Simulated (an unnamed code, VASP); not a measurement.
Two plane-wave programs on HfS2

File POSCAR:

```
HfS2
1.0
    3.5248774977      0.0000000000      0.0000000000
   -1.7624387488      3.0526334582      0.0000000000
    0.0000000000      0.0000000000     24.7200000000
S Hf
2 1
Direct
    0.3333333333      0.6666666667      0.5758663796
    0.0000000000      0.0000000000      0.6955253138
    0.6666666667      0.3333333333      0.6359544772
```

File INCAR.step1:

```
SYSTEM = HfS2
PREC = Accurate
ENCUT = 400
EDIFF = 1E-5
ISMEAR = 0
SIGMA = 0.04
LREAL = .False.
LASPH = .True.
NELM = 120
ALGO = Normal
ISIF = 2
LWAVE = .True.
LCHARG = .False.
LDIPOL = .True.
IDIPOL = 3
DIPOL = 0.5 0.5 0.636
GGA = PE
NBANDS = 18
GGA_COMPAT = .False.
NELMDL = -8
```

INCAR.step2

```
SYSTEM = HfS2
PREC = Accurate
ENCUT = 400
EDIFF = 1E-6
ISMEAR = 0
SIGMA = 0.04
LREAL = .False.
LASPH = .True.
NELM = 120
ALGO = Normal
ISIF = 2
LWAVE = .False.
LCHARG = .False.
LDIPOL = .True.
IDIPOL = 3
DIPOL = 0.5 0.5 0.636
GGA = PE
LHFCALC = .True.
HFSCREEN = 0.2079
PRECFOCK = Normal
ISTART = 1
NBANDS = 18
GGA_COMPAT = .False.
```

The input KPOINTS:

```
regular mesh
0
Gamma
  6 6 1
  0 0 0
```

Input for the unnamed code:

```yaml
crystal:
  lattice:
    - [3.5248774977, 0.0, 0.0]
    - [-1.7624387488, 3.0526334582, 0.0]
    - [0.0, 0.0, 24.72]
  atoms:
    - { symbol: S, position: [0.3333333333, 0.6666666667, 0.5758663796] }
    - { symbol: Hf, position: [0.6666666667, 0.3333333333, 0.6359544772] }
    - { symbol: S, position: [0.0, 0.0, 0.6955253138] }
basis:
  ecutwfc: 420
kpoints:
  mp_grid: { grid: [6, 6, 1] }
hamiltonian:
  xc: hse06
  pseudopotentials: { kind: paw, paw: { folder: soft_1 } }
scf:
  occupations: { method: gaussian, width: 0.04 }
  n_extra_bands: 7
  max_iter: 160
output:
  eigenvalues: true
  write_density: true
  write_potential: true
  elf: true
  volumetric_format: npy
efield:
  axis: 3
  dipole_correction: true
```

Alike in both runs: task single point; functional HSE06; k mesh 6 × 6 × 1; occupations gaussian, width 0.04 eV; no spin polarisation.

|  | VASP | unnamed code |
| --- | --- | --- |
| version | VASP 6.6.1 | unnamed code |
| potentials or method | VASP PAW PBE potentials, release 64 (S, Hf_pv), cutoff 400 eV | scalar-relativistic, plane waves, PAW |
| valence electrons in the cell | 22 | 38 |

```csv
,VASP,unnamed code,unnamed code less VASP
gap on the k mesh at the Fermi level (eV),1.68,1.70,+0.019
least direct gap on the mesh (eV),2.90,2.92,+0.024
```

The functional is the same, so the differences come from potentials, cutoffs and numerics. VASP's potentials hold 22 valence electrons a cell and the unnamed code's 38, so a difference there can come from the potentials and not from the codes. The unnamed code's warnings: xc potential rough in thin density.

Neither program's run includes spin-orbit coupling.

Cost of the runs:

|  | unnamed code | VASP |
| --- | --- | --- |
| wall time | 66 s | not given |
| run on | 2 threads | 1 core |
| processor | Intel Xeon Platinum 8259CL (Skylake/Cascade Lake) | AMD EPYC 7R43 (Zen 3) |
| launch command | `dft run input.yaml --threads 2 --pin off --max-ram 5120MiB --backend cpu --events-out ev --progress --plain --runs-dir out` | `mpirun -np 1 vasp_std > vasp.out` |

Each time is that of a single run on a host shared with other jobs, which can slow it. A run may also have computed things that aren't shown. The unnamed code was a development build. These times show the scale of the cost.
